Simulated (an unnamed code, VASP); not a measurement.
## BeH: VASP beside the unnamed code

INCAR

```
SYSTEM = BeH
  PREC = Accurate
  ENCUT = 600
  EDIFF = 1E-7
  ISMEAR = 0
  SIGMA = 0.1
  LREAL = .False.
  LASPH = .True.
  NELM = 60
  ALGO = Normal
  ISIF = 3
  LWAVE = .False.
  LCHARG = .False.
  GGA = PE
  IBRION = 2
  NSW = 90
  EDIFFG = -0.04
```

KPOINTS

```
Automatic mesh
0
Gamma
  6 6 4
  0 0 0
```

The input POSCAR:

```
BeH
1.0
    2.3139894675     -2.6839821315      0.0000000000
    2.3139894675      2.6839821315      0.0000000000
    0.0000000000      0.0000000000      4.4759488320
Be H
4 4
Direct
    0.3021708980      0.3021708980      0.3007848411
    0.6978291020      0.6978291020      0.3007848411
    0.3021708980      0.3021708980      0.6992151589
    0.6978291020      0.6978291020      0.6992151589
    0.9403840202      0.2737173535      0.0000000000
    0.7262826465      0.0596159798      0.0000000000
    0.0596159798      0.7262826465      0.0000000000
    0.2737173535      0.9403840202      0.0000000000
```

Input for the unnamed code:

```yaml
crystal:
  lattice:
    - [2.3139894675, -2.6839821315, 0.0]
    - [2.3139894675, 2.6839821315, 0.0]
    - [0.0, 0.0, 4.475948832]
  atoms:
    - { symbol: Be, position: [0.302170898, 0.302170898, 0.3007848411] }
    - { symbol: Be, position: [0.697829102, 0.697829102, 0.3007848411] }
    - { symbol: Be, position: [0.302170898, 0.302170898, 0.6992151589] }
    - { symbol: Be, position: [0.697829102, 0.697829102, 0.6992151589] }
    - { symbol: H, position: [0.9403840202, 0.2737173535, 0.0] }
    - { symbol: H, position: [0.7262826465, 0.0596159798, 0.0] }
    - { symbol: H, position: [0.0596159798, 0.7262826465, 0.0] }
    - { symbol: H, position: [0.2737173535, 0.9403840202, 0.0] }
basis:
  ecutwfc: 420
kpoints:
  mp_grid: { grid: [6, 6, 4] }
hamiltonian:
  xc: pbe
scf:
  occupations: { method: gaussian, width: 0.1 }
  lower_state_search: "off"
output:
  forces: true
  stress: true
  eigenvalues: true
relax:
  adjacent_minimum: "off"
  f_tol: 0.04
  max_steps: 70
  cell: { stress_tol: 0.4 }
```

Alike in both runs: task relaxation of cell and atoms; functional PBE; k mesh 6 × 6 × 4; occupations gaussian, width 0.1 eV; no spin polarisation.

```csv
,VASP,unnamed code
version,VASP 6.6.1,unnamed code
potentials or method,"VASP PAW PBE potentials, release 64 (Be, H), cutoff 600 eV","scalar-relativistic, plane waves, PAW"
valence electrons in the cell,12,12
```

|  | VASP | unnamed code | unnamed code less VASP |
| --- | --- | --- | --- |
| gap on the k mesh at the Fermi level, each at its own relaxed structure (eV) | 0.57 | 0.68 | +0.106 |
| relaxed volume (Å³/atom) | 10.62 | 11.88 | +1.254 |
| relaxed length of the cell vector where the two differ most in proportion (Å) | 5.058 | 5.522 | +0.4644 |

One of these differences is far larger than is usual between the two programs; its cause wasn't traced.

Noted on VASP's run: the volume moved by over 15 %.

Time and hardware:

|  | VASP | unnamed code |
| --- | --- | --- |
| wall time | not given | 27 s |
| run on | 1 core | 1 thread |
| processor | AMD EPYC 9R45 (Zen 5) | Intel Xeon 6975P-C (Granite Rapids) |
| launch command | `mpirun -np 1 vasp_std > vasp.out` | `dft run input.yaml --threads 1 --pin off --max-ram 2560MiB --backend cpu --events-out ev --progress --plain --runs-dir out` |

Each time is that of a single run on a host shared with other jobs, which can slow it. The unnamed code's time covers its whole relaxation, of 24 steps. The unnamed code was a development build.
